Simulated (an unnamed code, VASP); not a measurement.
## Bi3O: VASP beside the unnamed code

File INCAR:

```
PREC = Accurate
ENCUT = 520
EDIFF = 1E-6
ISMEAR = 0
SIGMA = 0.1
LREAL = False
LASPH = True
NELM = 100
ALGO = Normal
ISIF = 2
LWAVE = False
LCHARG = False
GGA = PE
NBANDS = 34
```

KPOINTS

```
Automatic mesh
0
Gamma
  6 6 4
```

The input POSCAR:

```
Bi3O
1.0
    4.3166199700      0.0000000000      0.0000000000
   -2.1583099900      3.7383025500      0.0000000000
    0.0000000000      0.0000000000      6.7526983500
Bi O
3 1
Direct
    0.3333333300      0.6666666700      0.5000000000
    0.6666666700      0.3333333300      0.5000000000
    0.0000000000      0.0000000000      0.0000000000
    0.0000000000      0.0000000000      0.5000000000
```

Input for the unnamed code:

```yaml
crystal:
  lattice:
    - [4.31661997, 0.0, 0.0]
    - [-2.15830999, 3.73830255, 0.0]
    - [0.0, 0.0, 6.75269835]
  atoms:
    - { symbol: Bi, position: [0.33333333, 0.66666667, 0.5] }
    - { symbol: Bi, position: [0.66666667, 0.33333333, 0.5] }
    - { symbol: Bi, position: [0.0, 0.0, 0.0] }
    - { symbol: O, position: [0.0, 0.0, 0.5] }
basis:
  ecutwfc: 420
kpoints:
  mp_grid: { grid: [6, 6, 4] }
hamiltonian:
  xc: pbe
scf:
  occupations: { method: gaussian, width: 0.1 }
  lower_state_search: "off"
output:
  forces: true
  stress: true
  eigenvalues: true
```

Alike in both runs: task single point; functional PBE; k mesh 6 × 6 × 4; occupations gaussian, width 0.1 eV; no spin polarisation.

|  | VASP | unnamed code |
| --- | --- | --- |
| version | VASP 6.6.1 | unnamed code |
| potentials or method | VASP PAW PBE potentials, release 64 (Bi_d, O) | scalar-relativistic, plane waves, PAW |
| plane-wave cutoff (eV) | 520 | 420 |
| valence electrons in the cell | 51 | 51 |

|  | VASP | unnamed code | unnamed code less VASP |
| --- | --- | --- | --- |
| gap on the k mesh at the Fermi level (eV) | none | none | - |
| pressure (GPa) | 26.3 | 26.5 | +0.15 |
| traceless stress, the component that is largest in VASP (GPa) | -29.09 | -29.10 | -0.008 |

A gap of «none» marks a metal or a gap that the smearing closes.

Spin-orbit coupling is off throughout.

Run times:

|  | VASP | unnamed code |
| --- | --- | --- |
| wall time | not given | 3.6 s |
| run on | 1 core | 1 thread |
| processor | Intel Xeon 8259CL | Intel Xeon Platinum 8259CL (Skylake/Cascade Lake) |
| launch command | `mpirun -np 1 vasp_std > vasp.out` | `dft run input.yaml --threads 1 --pin off --max-ram 2560MiB --backend cpu --events-out ev --progress --plain --runs-dir out` |

Each time is that of a single run on a shared host, so it is rough. A run may also have computed things that aren't shown. The unnamed code was a development build.
